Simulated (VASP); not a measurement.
# HWS2 in VASP: further runs

HWS2 is run at these levels: PBE+D3(BJ); tasks: single point.

Everything below comes from runs of VASP 6.6.1. Logs are shortened: lines on timing, memory, paths and dates and some standing lists are left out, and cuts for length are marked.

## Step 1: The cell of the first run

The cell holds a slab with vacuum, 4 atoms: a = 3.160 Å, b = 3.160 Å, c = 18.652 Å, α = 90.00°, β = 90.00°, γ = 120.00°.

## Step 2: Single point, PBE+D3(BJ), collinear spin

Contents of INCAR:

```
SYSTEM = HWS2
  ALGO = Normal
  DIPOL = 0.5 0.5 0.338
  EDIFF = 1E-6
  ENCUT = 400
  GGA = PE
  GGA_COMPAT = .False.
  IDIPOL = 3
  ISIF = 2
  ISMEAR = 0
  ISPIN = 2
  IVDW = 12
  LASPH = .True.
  LCHARG = .False.
  LDIPOL = .True.
  LMAXMIX = 4
  LORBIT = 11
  LREAL = .False.
  LWAVE = .False.
  MAGMOM = 0 0 0 1
  NBANDS = 26
  NELM = 200
  NELMDL = -8
  PREC = Accurate
  SIGMA = 0.05
```

Contents of KPOINTS:

```
k-points
0
Gamma
  9 9 1
  0 0 0
```

Contents of POSCAR:

```
HWS2
1.0
    3.1595945778      0.0000000000      0.0000000000
   -1.5797972889      2.7362891701      0.0000000000
    0.0000000000      0.0000000000     18.6518812979
W S H
1 2 1
Direct
    0.0000000000      0.0000000000      0.2989478948
    0.3333333333      0.6666666667      0.3834402109
    0.3333333333      0.6666666667      0.2144555788
    0.3333333333      0.8333333333      0.4559528958
```

Potentials or basis: VASP PAW PBE potentials, release 64 (W_sv, S, H).

On the command line:

```bash
cat potpaw_PBE.64/W_sv/POTCAR potpaw_PBE.64/S/POTCAR potpaw_PBE.64/H/POTCAR > POTCAR
mpirun -np 1 vasp_std > vasp.out
```

OUTCAR:

```text
SYSTEM = HWS2
   EDIFF = 1E-6
   ENCUT = 400
   GGA = PE
   ISIF = 2
   ISMEAR = 0
   ISPIN = 2
   IVDW = 12
   LASPH = .True.
   LORBIT = 11
   LREAL = .False.
   NELM = 200
   NELMDL = -8
   PREC = Accurate
 IVDW          = 12

 ion  position               nearest neighbor table
   1  0.000  0.000  0.299-   3 2.41   3 2.41   3 2.41   2 2.41   2 2.41   2 2.41
   2  0.333  0.667  0.383-   4 1.45   1 2.41   1 2.41   1 2.41
   3  0.333  0.667  0.214-   1 2.41   1 2.41   1 2.41
   4  0.333  0.833  0.456-   2 1.45

  LATTYP: Found a hexagonal cell.
 ALAT       =     3.1595945778
 C/A-ratio  =     5.9032514579

  Lattice vectors:

 A1 = (   3.1595945778,   0.0000000000,   0.0000000000)
 A2 = (  -1.5797972889,   2.7362891701,   0.0000000000)
 A3 = (   0.0000000000,   0.0000000000,  18.6518812979)

Analysis of symmetry for initial positions (statically):
=====================================================================
 Subroutine PRICEL returns:
 Original cell was already a primitive cell.

 Routine SETGRP: Setting up the symmetry group for a
 hexagonal supercell.

 Subroutine GETGRP returns: Found  1 space group operations
 (whereof  1 operations were pure point group operations)
 out of a pool of 24 trial point group operations.

The static configuration has the point symmetry C_1 .

Analysis of symmetry for dynamics (positions and initial velocities):
=====================================================================
 Subroutine PRICEL returns:
 Original cell was already a primitive cell.

 Routine SETGRP: Setting up the symmetry group for a
 hexagonal supercell.

 Subroutine GETGRP returns: Found  1 space group operations
 (whereof  1 operations were pure point group operations)
 out of a pool of 24 trial point group operations.

The dynamic configuration has the point symmetry C_1 .

Analysis of structural, dynamic, and magnetic symmetry:
=====================================================================
 Subroutine PRICEL returns:
 Original cell was already a primitive cell.

 Routine SETGRP: Setting up the symmetry group for a
 hexagonal supercell.

 Subroutine GETGRP returns: Found  1 space group operations
 (whereof  1 operations were pure point group operations)
 out of a pool of 24 trial point group operations.

The overall configuration has the point symmetry C_1 .

[... 136 lines left out ...]
  volume of cell :      161.26
 maximum number of plane-waves:      2946
 NGX is ok and might be reduce to    24
   NGX = 11   NGY = 11   NGZ = 61

 dipolmoment           0.000000      0.000000      0.000014 electrons x Angstroem

 number of electron      26.9999996 magnetization      -0.0000871

 number of electron      26.9999996 magnetization       0.0000075

 dipolmoment           0.000000      0.000000     -0.049151 electrons x Angstroem

 Free energy of the ion-electron system (eV)
  ---------------------------------------------------
  ext. energy  EPLUGINS =         0.00000000
  ---------------------------------------------------
  free energy    TOTEN  =       -25.07102217 eV

  energy without entropy =      -25.06949312  energy(sigma->0) =      -25.07025764

 E-fermi :   0.2275     XC(G=0):  -4.4736

 val. band max:        0.1742349500   @ k =   0.0000   0.4444   0.0000
 cond. band min:       0.2586214497   @ k =  -0.1111  -0.4444   0.0000
 fundamental gap:      0.0843864997
 Fermi energy:         0.2275016903

 spin component 1

 k-point     1 :       0.0000    0.0000    0.0000
  band No.  band energies     occupation
      1     -75.0194      1.00000
      2     -39.3368      1.00000
      3     -39.1310      1.00000
      4     -39.0734      1.00000
      5     -16.6654      1.00000
      6     -14.7676      1.00000
[... 661 lines left out ...]
     24       8.3777      0.00000
     25       8.6286      0.00000

 [... further k-points ...]

 spin component 2

 k-point     1 :       0.0000    0.0000    0.0000
  band No.  band energies     occupation
      1     -75.0194      1.00000
      2     -39.3368      1.00000
      3     -39.1310      1.00000
      4     -39.0734      1.00000
      5     -16.6654      1.00000
      6     -14.7676      1.00000
[... 661 lines left out ...]
     24       8.3756      0.00000
     25       8.6266      0.00000

 [... further k-points ...]

 [bands above 25 left out]

------------------------ aborting loop because EDIFF is reached ----------------------------------------

 vacuum level on the upper side and lower side of the slab       (xc-potential included)        -0.498         0.498

 Edisp (eV)   -1.02020

 E8    (eV) :    -0.4453

  FORCE on cell =-STRESS in cart. coord.  units (eV):
  Direction    XX          YY          ZZ          XY          YZ          ZX
  --------------------------------------------------------------------------------------
  -------------------------------------------------------------------------------------
  Total      -0.29416     1.23462     1.72259     0.36513     1.32038     0.29011
  in kB      -2.92269    12.26673    17.11493     3.62776    13.11878     2.88242
  external pressure =        8.82 kB  Pullay stress =        0.00 kB

 VOLUME and BASIS-vectors are now :
 -----------------------------------------------------------------------------
  energy-cutoff  :      400.00
  volume of cell :      161.26
      direct lattice vectors                 reciprocal lattice vectors
     3.159594578  0.000000000  0.000000000     0.316496302  0.182729225  0.000000000
    -1.579797289  2.736289170  0.000000000     0.000000000  0.365458450  0.000000000
     0.000000000  0.000000000 18.651881298     0.000000000  0.000000000  0.053613895

 POSITION                                       TOTAL-FORCE (eV/Angst)
 -----------------------------------------------------------------------------------
      0.00000      0.00000      5.57594        -0.006537     -0.449557     -0.642544
     -0.00000      1.82419      7.15188        -0.073587      0.186753      0.916121
     -0.00000      1.82419      4.00000        -0.038248     -0.056415     -0.257845
     -0.26330      2.28024      8.50438         0.118372      0.319219     -0.015732
 -----------------------------------------------------------------------------------
    total drift:                               -0.000035      0.000004     -0.000123

  FREE ENERGIE OF THE ION-ELECTRON SYSTEM (eV)
  ---------------------------------------------------
  free  energy   TOTEN  =       -26.0912252036 eV

  energy  without entropy=      -26.0896961540  energy(sigma->0) =      -26.09046068

 vacuum level on the upper side and lower side of the slab         3.783         4.813

 total charge

# of ion       s       p       d       tot
------------------------------------------
    1        2.309   6.310   3.439  12.057
    2        1.338   2.403   0.000   3.741
    3        1.360   2.351   0.000   3.710
    4        0.510   0.025   0.000   0.535
--------------------------------------------------
tot          5.516  11.089   3.439  20.043

 magnetization (x)

# of ion       s       p       d       tot
------------------------------------------
    1        0.000   0.000   0.000   0.000
    2        0.000  -0.000   0.000   0.000
    3        0.000   0.000   0.000   0.000
    4        0.000   0.000   0.000   0.000
--------------------------------------------------
tot          0.000   0.000   0.000   0.000
```

OSZICAR:

```text
N       E                     dE             d eps       ncg     rms          rms(c)
DAV:   1     0.164386365588E+03    0.16439E+03   -0.12559E+04  4920   0.705E+02
DAV:   2    -0.128844393023E+02   -0.17727E+03   -0.16944E+03  5340   0.207E+02
DAV:   3    -0.250370594649E+02   -0.12153E+02   -0.11970E+02  5326   0.518E+01
[... 26 lines left out ...]
DAV:  30    -0.250710137479E+02   -0.50626E-05   -0.11602E-06  4296   0.264E-03    0.288E-03
DAV:  31    -0.250710191639E+02   -0.54159E-05   -0.12628E-06  4156   0.255E-03    0.113E-03
DAV:  32    -0.250710202466E+02   -0.10827E-05   -0.27422E-07  4006   0.178E-03    0.813E-04
DAV:  33    -0.250710213751E+02   -0.11285E-05   -0.66925E-08  3662   0.944E-04    0.509E-04
DAV:  34    -0.250710221683E+02   -0.79327E-06   -0.61707E-08  3700   0.710E-04
   1 F= -.26091225E+02 E0= -.26090461E+02  d E =-.152905E-02  mag=     0.0000
```

stdout:

```text
POSCAR found type information on POSCAR W S H
 POSCAR found :  3 types and       4 ions
 scaLAPACK will be used
 LDA part: xc-table for (Slater+PW92), standard interpolation
 POSCAR, INCAR and KPOINTS ok, starting setup
 FFT: planning ... GRIDC
 FFT: planning ... GRID_SOFT
 FFT: planning ... GRID
 WAVECAR not read
 entering main loop
```

Run time: 8.4 min. Hardware: 1 thread of Oxide Virtual Turin-like, shared host; peak memory 0.4 GiB.

Results:

```yaml
Free_energy: -26.0912 eV
Largest_force: 0.938 eV/Å
Net_moment: 0.00 μB per cell
Valence_electrons_inside_the_program's_atomic_spheres: W 12.06; S 3.74, 3.71; H 0.54
Dispersion_energy_per_atom: -0.255 eV
```

Forces in eV/Å, atoms in the order of the input:
```
W   -0.007 -0.450 -0.643
S   -0.074  0.187  0.916
S   -0.038 -0.056 -0.258
H    0.118  0.319 -0.016
```

Levels at points of the mesh, in eV from the Fermi level:
Spin up:
| k point | band 10 | band 11 | band 12 | band 13 | band 14 | band 15 | band 16 | band 17 |
| --- | --- | --- | --- | --- | --- | --- | --- | --- |
| (0.00, 0.00, 0.00) | -4.31 | -3.11 | -3.08 | -2.10 | 0.80 | 1.12 | 1.51 | 1.66 |
Spin down:
```tsv
k point	band 11	band 12	band 13	band 14	band 15	band 16
(0.00, 0.00, 0.00)	-3.11	-3.08	-2.10	0.81	1.12	1.51
```

Caveat: spin-orbit coupling is left out, which moves the levels of the heavy elements.

## Step 3: Single point, PBE+D3(BJ), collinear spin

Contents of INCAR:

```
SYSTEM = HWS2
  PREC = Accurate
  ENCUT = 400
  EDIFF = 1E-6
  ISMEAR = 0
  SIGMA = 0.05
  LREAL = .FALSE.
  LASPH = .TRUE.
  NELM = 200
  ALGO = Normal
  ISIF = 2
  LWAVE = .FALSE.
  LCHARG = .FALSE.
  ISPIN = 2
  MAGMOM = 0 0 0 1
  LORBIT = 11
  LMAXMIX = 4
  LDIPOL = .TRUE.
  IDIPOL = 3
  DIPOL = 0.5 0.5 0.333
  GGA = PE
  IVDW = 12
  NBANDS = 26
  GGA_COMPAT = .FALSE.
  NELMDL = -8
```

Contents of KPOINTS:

```
Automatic mesh
0
G
  9 9 1
  0 0 0
```

Edit POSCAR of step 2 so:

```diff
@@ -11,2 +11,2 @@
     0.3333333333      0.6666666667      0.2144555788
-    0.3333333333      0.8333333333      0.4559528958
+    0.5000000000      1.3333333333      0.4363656942
```

Potentials or basis: VASP PAW PBE potentials, release 64 (W_sv, S, H).

On the command line:

```bash
cat potpaw_PBE.64/W_sv/POTCAR potpaw_PBE.64/S/POTCAR potpaw_PBE.64/H/POTCAR > POTCAR
mpirun -np 1 vasp_std > vasp.out
```

Run time: 7.4 min. Hardware: 1 thread of Oxide Virtual Turin-like, shared host; peak memory 0.39 GiB.

Results (log left out):

- Free energy: -26.0361 eV
- Largest force: 2.117 eV/Å
- Net moment: 0.00 μB per cell
- Valence electrons inside the program's atomic spheres: W 12.06; S 3.67, 3.71; H 0.46
- Dispersion energy per atom: -0.259 eV

Forces on the atoms (eV/Å):
```
W   -0.667  0.122 -1.604
S    1.207 -0.705  1.590
S   -0.084 -0.027 -0.005
H   -0.456  0.610  0.019
```

Levels at points of the mesh, in eV from the Fermi level:
Spin up:
| k point | band 10 | band 11 | band 12 | band 13 | band 14 | band 15 | band 16 | band 17 | band 18 | band 19 |
| --- | --- | --- | --- | --- | --- | --- | --- | --- | --- | --- |
| (0.00, 0.00, 0.00) | -3.80 | -2.64 | -2.59 | -1.42 | 1.15 | 1.75 | 2.06 | 2.09 | 2.62 | 4.17 |
Spin down:
```
           k point  band 10  band 11  band 12  band 13  band 14  band 15  band 16  band 17  band 18  band 19
(0.00, 0.00, 0.00)    -3.80    -2.64    -2.59    -1.42     1.15     1.75     2.06     2.09     2.63     4.18
```

Caveat: spin-orbit coupling is left out, which moves the levels of the heavy elements.
